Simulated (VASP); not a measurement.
# Si2Sb2Se (I4/mmm) in VASP: relaxation of cell and atoms with PBE

Aim: the relaxation of cell and atoms of Si2Sb2Se with PBE.

All numbers are computed with VASP 6.6.1; they aren't measurements. Logs are shortened: lines on timing, memory, paths and dates and some standing lists are left out, and cuts for length are marked.

## Step 1: The cell of the first run

It takes space group I4/mmm (No. 139, tetragonal). Conventional cell: a = 5.033 Å, b = 5.033 Å, c = 8.930 Å, α = 90.00°, β = 90.00°, γ = 90.00°. Si (site symmetry 4mm) has 1 Si at 2.36 Å and 4 Sb at 2.73 Å within 3.1 Å. Sb (site symmetry -4m2) has 4 Si at 2.73 Å and 4 Se at 3.36 Å and 4 Sb at 3.56 Å within 3.6 Å. Se (site symmetry 4/mmm) has 10 Si at 3.29 to 3.75 Å and 8 Sb at 3.36 Å within 4.3 Å.

The cell was generated, and may not be a known phase.

## Step 2: Relaxation of cell and atoms, PBE

Contents of INCAR:

```
SYSTEM = Si2Sb2Se
PREC     = Accurate       ! precision mode
ENCUT    = 500            ! plane-wave cutoff, eV
EDIFF    = 1E-7           ! SCF threshold, eV
ISMEAR   = 0              ! smearing method
SIGMA    = 0.1            ! smearing width, eV
LREAL    = .False.        ! projectors in reciprocal space
LASPH    = .True.         ! aspherical terms in the spheres
NELM     = 120            ! most SCF steps
ALGO     = Normal         ! electronic algorithm
ISIF     = 3              ! what is computed and relaxed
LWAVE    = .False.        ! write WAVECAR
LCHARG   = .False.        ! write CHGCAR
GGA      = PE             ! functional
IBRION   = 2              ! ionic algorithm
NSW      = 100            ! ionic steps
EDIFFG   = -0.01          ! ionic threshold
GGA_COMPAT= .False.      
NELMIN   = 4
```

Contents of KPOINTS:

```
regular mesh
0
Gamma
  10 10 10
  0 0 0
```

Contents of POSCAR:

```
Si2Sb2Se
1.0
   -2.5164402007      2.5164402007      4.4648294017
    2.5164402007     -2.5164402007      4.4648294017
    2.5164402007      2.5164402007     -4.4648294017
Si Sb Se
2 2 1
Direct
    0.3679186034      0.3679186034      0.0000000000
    0.6320813966      0.6320813966      0.0000000000
    0.7500000000      0.2500000000      0.5000000000
    0.2500000000      0.7500000000      0.5000000000
    0.0000000000      0.0000000000      0.0000000000
```

Potentials or basis: VASP PAW PBE potentials, release 64 (Si, Sb, Se).

Launch:

```sh
cat potpaw_PBE.64/Si/POTCAR potpaw_PBE.64/Sb/POTCAR potpaw_PBE.64/Se/POTCAR > POTCAR
mpirun -np 1 vasp_std > vasp.out
```

OUTCAR:

```text
SYSTEM = Si2Sb2Se
   PREC = Accurate
   ENCUT = 500
   EDIFF = 1E-7
   ISMEAR = 0
   LREAL = .False.
   LASPH = .True.
   NELM = 120
   ISIF = 3
   GGA = PE
   IBRION = 2
   NSW = 100
   EDIFFG = -0.01
   NELMIN = 4

 ion  position               nearest neighbor table
   1  0.368  0.368  0.000-   2 2.36   3 2.73   4 2.73   4 2.73   3 2.73
   2  0.632  0.632  0.000-   1 2.36   3 2.73   4 2.73   3 2.73   4 2.73
   3  0.750  0.250  0.500-   1 2.73   2 2.73   1 2.73   2 2.73   4 3.56   4 3.56   4 3.56   4 3.56

   4  0.250  0.750  0.500-   1 2.73   2 2.73   1 2.73   2 2.73   3 3.56   3 3.56   3 3.56   3 3.56

   5  0.000  0.000  0.000-

  LATTYP: Found a body centered tetragonal cell.
 ALAT       =     5.0328804014
 C/A-ratio  =     1.7742640578

  Lattice vectors:

 A1 = (  -2.5164402007,   2.5164402007,   4.4648294017)
 A2 = (   2.5164402007,  -2.5164402007,   4.4648294017)
 A3 = (   2.5164402007,   2.5164402007,  -4.4648294017)

Analysis of symmetry for initial positions (statically):
=====================================================================
 Subroutine PRICEL returns:
 Original cell was already a primitive cell.

 Routine SETGRP: Setting up the symmetry group for a
 body centered tetragonal supercell.

 Subroutine GETGRP returns: Found 16 space group operations
 (whereof 16 operations were pure point group operations)
 out of a pool of 16 trial point group operations.

The static configuration has the point symmetry D_4h.

Analysis of symmetry for dynamics (positions and initial velocities):
=====================================================================
 Subroutine PRICEL returns:
 Original cell was already a primitive cell.

 Routine SETGRP: Setting up the symmetry group for a
 body centered tetragonal supercell.

 Subroutine GETGRP returns: Found 16 space group operations
 (whereof 16 operations were pure point group operations)
 out of a pool of 16 trial point group operations.

The dynamic configuration has the point symmetry D_4h.

 Subroutine INISYM returns: Found 16 space group operations
 (whereof 16 operations are pure point group operations),
 and found     1 'primitive' translations

----------------------------------------------------------------------------------------

                                     Primitive cell

  volume of cell :     113.0936

  direct lattice vectors                    reciprocal lattice vectors
    -2.516440201  2.516440201  4.464829402     0.000000000  0.198693376  0.111986362
     2.516440201 -2.516440201  4.464829402     0.198693376  0.000000000  0.111986362
     2.516440201  2.516440201 -4.464829402     0.198693376  0.198693376  0.000000000

  length of vectors
     5.709609807  5.709609807  5.709609807     0.228078940  0.228078940  0.280994868

  position of ions in fractional coordinates (direct lattice)
     0.367918603  0.367918603  0.000000000
     0.632081397  0.632081397  0.000000000
     0.750000000  0.250000000  0.500000000
     0.250000000  0.750000000  0.500000000
     0.000000000  0.000000000  0.000000000

  ion indices of the primitive-cell ions
   primitive index   ion index
                 1           1
                 2           2
                 3           3
                 4           4
                 5           5

----------------------------------------------------------------------------------------

 KPOINTS: regular mesh

Automatic generation of k-mesh.
 Grid dimensions read from file:
 generate k-points for:   10   10   10

 Generating k-lattice:

  Cartesian coordinates                     Fractional coordinates (reciprocal lattice)
     0.000000000  0.019869338  0.011198636     0.100000000  0.000000000 -0.000000000
     0.019869338  0.000000000  0.011198636     0.000000000  0.100000000 -0.000000000
     0.019869338  0.019869338  0.000000000     0.000000000  0.000000000  0.100000000

  Length of vectors
     0.022807894  0.022807894  0.028099487

  Shift w.r.t. Gamma in fractional coordinates (k-lattice)
     0.000000000  0.000000000  0.000000000

 Subroutine IBZKPT returns following result:
 ===========================================

 Found    102 irreducible k-points:

 Following reciprocal coordinates:
            Coordinates               Weight
  0.000000  0.000000  0.000000      1.000000
  0.100000  0.000000 -0.000000      8.000000
  0.200000  0.000000 -0.000000      8.000000
  0.300000  0.000000 -0.000000      8.000000
  0.400000  0.000000 -0.000000      8.000000
  0.500000  0.000000 -0.000000      4.000000
[... 16 lines left out ...]
  0.300000  0.300000 -0.000000      8.000000
  0.400000  0.300000 -0.000000     16.000000
 [... further k-points ...]
   k-points           NKPTS =    102   k-points in BZ     NKDIM =    102   number of bands    NBANDS=     16
   number of dos      NEDOS =    301   number of ions     NIONS =      5
   total plane-waves  NPLWV =  74088
   dimension x,y,z NGX =    42 NGY =   42 NGZ =   42
   dimension x,y,z NGXF=    84 NGYF=   84 NGZF=   84
   ions per type =               2   2   1
   NGX,Y,Z   is equivalent  to a cutoff of  12.23, 12.23, 12.23 a.u.
   NGXF,Y,Z  is equivalent  to a cutoff of  24.46, 24.46, 24.46 a.u.
 SYSTEM =  Si2Sb2Se
   PREC   = accura    normal or accurate (medium, high low for compatibility)
   ISTART =      0    job   : 0-new  1-cont  2-samecut
   ICHARG =      2    charge: 1-file 2-atom 10-const
   ISPIN  =      1    spin polarized calculation?
   LNONCOLLINEAR =      F non collinear calculations
   LSORBIT =      F    spin-orbit coupling
   LASPH  =      T    aspherical Exc in radial PAW
   ENCUT  =  500.0 eV  36.75 Ry    6.06 a.u.  10.41 10.41 10.41*2*pi/ulx,y,z
   NELM   =    120;   NELMIN=  4; NELMDL= -5     # of ELM steps
   EDIFF  = 0.1E-06   stopping-criterion for ELM
   LREAL  =      F    real-space projection
   EDIFFG = -.1E-01   stopping-criterion for IOM
   NSW    =    100    number of steps for IOM
   IBRION =      2    ionic relax: 0-MD 1-quasi-New 2-CG
   NFREE  =      1    steps in history (QN), initial steepest desc. (CG)
   ISIF   =      3    stress and relaxation
   ISYM   =      2    0-nonsym 1-usesym 2-fastsym
   POTIM  = 0.5000    time-step for ionic-motion
   TEBEG  =    0.0;   TEEND  =   0.0 temperature during run
   PSTRESS=    0.0 pullay stress
   NELECT =      24.0000    total number of electrons
   NUPDOWN=      -1.0000    fix difference up-down
   EMIN   =  10.00;   EMAX   =-10.00  energy-range for DOS
   EFERMI =   0.00;   METHOD = LEGACY
   ISMEAR =     0;   SIGMA  =   0.10  broadening in eV -4-tet -1-fermi 0-gaus
   EFERMI_NEDOS =   21; number of points for ismear=-14 and -15
   IALGO  =     38    algorithm
   IMIX   =      4    mixing-type and parameters
     AMIX     =   0.40;   BMIX     =  1.00
     AMIX_MAG =   1.60;   BMIX_MAG =  1.00
  volume/ion in A,a.u.               =      22.62       152.64
  Fermi-wavevector in a.u.,A,eV,Ry     =   0.976486  1.845290 12.973486  0.953524
  Thomas-Fermi vector in A             =   2.107108
   LORBIT       =      0    0 simple, 1 ext, 2 COOP (PROOUT), +10 PAW based schemes
   GGA     = PE    functional components
   LHFCALC =     F    Hartree Fock is set to
   AEXX    =    0.0000 exact exchange contribution
   IVDW    =     0    specifies the selected vdW correction
   LEPSILON=     F    determine dielectric tensor
   LRPA    =     F    only Hartree local field effects (RPA)
 conjugate gradient relaxation of ions
 non-spin polarized calculation
 Gauss-broadening in eV      SIGMA  =   0.10
  energy-cutoff  :      500.00
  volume of cell :      113.09
 maximum number of plane-waves:      2894
 NGX is ok and might be reduce to    42
   NGX = 21   NGY = 21   NGZ = 21

--------------------------------------- Ionic step        1  -------------------------------------------

 number of electron      24.0000000 magnetization

 Free energy of the ion-electron system (eV)
  ---------------------------------------------------
  ext. energy  EPLUGINS =         0.00000000
  ---------------------------------------------------
  free energy    TOTEN  =       -21.34167670 eV

  energy without entropy =      -21.33194935  energy(sigma->0) =      -21.33681302

------------------------ aborting loop because EDIFF is reached ----------------------------------------

  FORCE on cell =-STRESS in cart. coord.  units (eV):
  Direction    XX          YY          ZZ          XY          YZ          ZX
  --------------------------------------------------------------------------------------
  -------------------------------------------------------------------------------------
  Total        0.1450956      0.1450956     -0.0828519      0.0000000      0.0000000      0.0000000
  in kB        2.0555434      2.0555434     -1.1737483      0.0000000      0.0000000      0.0000000
  external PRESSURE =       0.9791128 kB  Pullay stress =       0.0000000 kB
[... 141 lines left out ...]
  energy  without entropy=      -21.3326445280  energy(sigma->0) =      -21.33736146

--------------------------------------- Ionic step        5  -------------------------------------------

 number of electron      24.0000000 magnetization

 Free energy of the ion-electron system (eV)
  ---------------------------------------------------
  ext. energy  EPLUGINS =         0.00000000
  ---------------------------------------------------
  free energy    TOTEN  =       -21.34212858 eV

  energy without entropy =      -21.33279311  energy(sigma->0) =      -21.33746085

 E-fermi :   6.9414     XC(G=0): -10.0555

 val. band max:        6.9116506564   @ k =  -0.4000   0.4000   0.2000
 cond. band min:       6.9428668515   @ k =   0.5000   0.2000   0.0000
 fundamental gap:      0.0312161952
 Fermi energy:         6.9414232430

 k-point     1 :       0.0000    0.0000    0.0000
  band No.  band energies     occupation
      1      -6.5159      2.00000
      2      -3.6349      2.00000
      3      -1.0132      2.00000
      4       0.8009      2.00000
      5       1.0699      2.00000
      6       2.1879      2.00000
[... 8 lines left out ...]
     15      10.3022      0.00000
     16      10.3828      0.00000
[... 420 lines left out ...]
  band No.  band energies     occupation
      1      -5.3085      2.00000
      2      -3.7493      2.00000
      3      -2.9928      2.00000
      4      -1.9154      2.00000
      5       0.1353      2.00000
      6       2.1204      2.00000
[... 8 lines left out ...]
     15       9.9385      0.00000
     16      10.0088      0.00000

 [... further k-points ...]

------------------------ aborting loop because EDIFF is reached ----------------------------------------

  FORCE on cell =-STRESS in cart. coord.  units (eV):
  Direction    XX          YY          ZZ          XY          YZ          ZX
  --------------------------------------------------------------------------------------
  -------------------------------------------------------------------------------------
  Total       -0.0051256     -0.0051256     -0.0041914      0.0000000     -0.0000000      0.0000000
  in kB       -0.0725473     -0.0725473     -0.0593250      0.0000000     -0.0000000      0.0000000
  external PRESSURE =      -0.0681399 kB  Pullay stress =       0.0000000 kB
[... 20 lines left out ...]
  FREE ENERGIE OF THE ION-ELECTRON SYSTEM (eV)
  ---------------------------------------------------
  free  energy   TOTEN  =       -21.3421285816 eV

  energy  without entropy=      -21.3327931119  energy(sigma->0) =      -21.33746085

 reached required accuracy - stopping structural energy minimisation
```

Wall time 13 min (1 thread of Oxide Virtual Turin-like, shared host); peak memory 0.38 GiB.

What came out:

```
Free energy                           : -21.3421 eV
Relaxed volume                        : 22.64 Å³/atom
Relaxed cell                          : a = 5.704 Å, b = 5.704 Å, c = 5.704 Å, α = 127.53°, β = 127.53°, γ = 77.39°
Space group after relaxing (to 0.1 Å) : I4/mmm (No. 139)
Energy gained by relaxing             : 0.1 meV/atom
Ionic steps                           : 5
Pressure after relaxing               : 0.0 GPa
Largest force after relaxing          : 0.004 eV/Å
Band gap on the k mesh                : zero (bands 12 and 13 overlap by 2.88 eV)
```

Forces in eV/Å, atoms in the order of the input:
```
Si   0.000  0.000 -0.004
Si   0.000  0.000  0.004
Sb   0.000  0.000  0.000
Sb   0.000  0.000  0.000
Se   0.000  0.000  0.000
```

Step by step:
| step | energy change (eV) | largest force (eV/Å) | pressure (GPa) | volume (Å³) |
| --- | --- | --- | --- | --- |
| 1 | 0.0000 | 0.0093 | 0.10 | 113.09 |
| 2 | -0.0003 | 0.0304 | -0.06 | 113.32 |
| 3 | -0.0003 | 0.0323 | -0.07 | 113.34 |
| 4 | -0.0004 | 0.0171 | -0.04 | 113.26 |
| 5 | -0.0005 | 0.0044 | -0.01 | 113.20 |

Final structure:
```
CELL_PARAMETERS angstrom
-2.52137 2.52137 4.45146
2.52137 -2.52137 4.45146
2.52137 2.52137 -4.45146
ATOMIC_POSITIONS crystal
Si 0.36750 0.36750 0.00000
Si 0.63250 0.63250 0.00000
Sb 0.75000 0.25000 0.50000
Sb 0.25000 0.75000 0.50000
Se 0.00000 0.00000 0.00000
```

Caveat: spin-orbit coupling is left out, which moves the levels of the heavy elements.

The gap in the log of VASP goes by the Fermi energy; the results here count the filled bands.